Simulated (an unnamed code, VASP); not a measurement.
# Two plane-wave programs on SnO

The input INCAR:

```
PREC = Accurate
ENCUT = 520
EDIFF = 1E-7
ISMEAR = 0
SIGMA = 0.15
LREAL = F
LASPH = T
NELM = 100
ALGO = Normal
ISIF = 2
LWAVE = F
LCHARG = F
GGA = PS
NBANDS = 28
```

Contents of KPOINTS:

```
Automatic mesh
0
Gamma
  12 12 10
```

File POSCAR:

```
SnO
1.0
    3.8053768948      0.0000000000      0.0000000000
    0.0000000000      3.8053768948      0.0000000000
    0.0000000000      0.0000000000      4.7531851815
Sn O
2 2
Direct
   -0.0092908902      0.4907091098      0.2423986461
    0.5092908902      0.0092908902      0.7576013539
    0.0013930128     -0.0013930128      0.0000000000
    0.4986069872      0.5013930128      0.0000000000
```

Input for the unnamed code:

```yaml
crystal:
  lattice:
    - [3.8053768948, 0.0, 0.0]
    - [0.0, 3.8053768948, 0.0]
    - [0.0, 0.0, 4.7531851815]
  atoms:
    - { symbol: Sn, position: [-0.0092908902, 0.4907091098, 0.2423986461] }
    - { symbol: Sn, position: [0.5092908902, 0.0092908902, 0.7576013539] }
    - { symbol: O, position: [0.0013930128, -0.0013930128, 0.0] }
    - { symbol: O, position: [0.4986069872, 0.5013930128, 0.0] }
basis:
  ecutwfc: 420
kpoints:
  mp_grid: { grid: [12, 12, 10] }
hamiltonian:
  xc: pbesol
scf:
  occupations: { method: gaussian, width: 0.15 }
output:
  forces: true
  stress: true
  eigenvalues: true
```

Change from the starting cell: mode 4 (112.6 1/cm) frozen in, largest displacement +0.050 Å.

Alike in both runs: task single point; functional PBEsol; k mesh 12 × 12 × 10; occupations gaussian, width 0.15 eV; no spin polarisation.

|  | VASP | unnamed code |
| --- | --- | --- |
| version | VASP 6.6.1 | unnamed code |
| potentials or method | VASP PAW PBE potentials, release 64 (Sn_d, O) | scalar-relativistic, plane waves, PAW |
| plane-wave cutoff (eV) | 520 | 420 |
| valence electrons in the cell | 40 | 40 |

```csv
,VASP,unnamed code,unnamed code less VASP
gap on the k mesh at the Fermi level (eV),none,none,-
pressure (GPa),0.4,0.1,-0.25
"traceless stress, the component that is largest in VASP (GPa)",0.85,0.82,-0.031
rms of the force components (eV/Å),0.125,0.114,-0.0114
```

VASP's potentials were made for PBE, not for PBEsol. Atom by atom the forces differ by 0.035 eV/Å (rms over components). A gap of «none» marks a metal or a gap that the smearing closes. The functional is the same, so the differences come from potentials, cutoffs and numerics.

How long it took:

- unnamed code: 8.3 s of wall time on 2 threads of an Intel Xeon 6975P-C (Granite Rapids), started by `dft run input.yaml --threads 2 --pin off --max-ram 5120MiB --backend cpu --events-out ev --progress --plain --runs-dir out`.

Each time is that of a single run on a host shared with other jobs, which can slow it. A time includes anything else that the run computed. The unnamed code was a development build. These times show the scale of the cost.
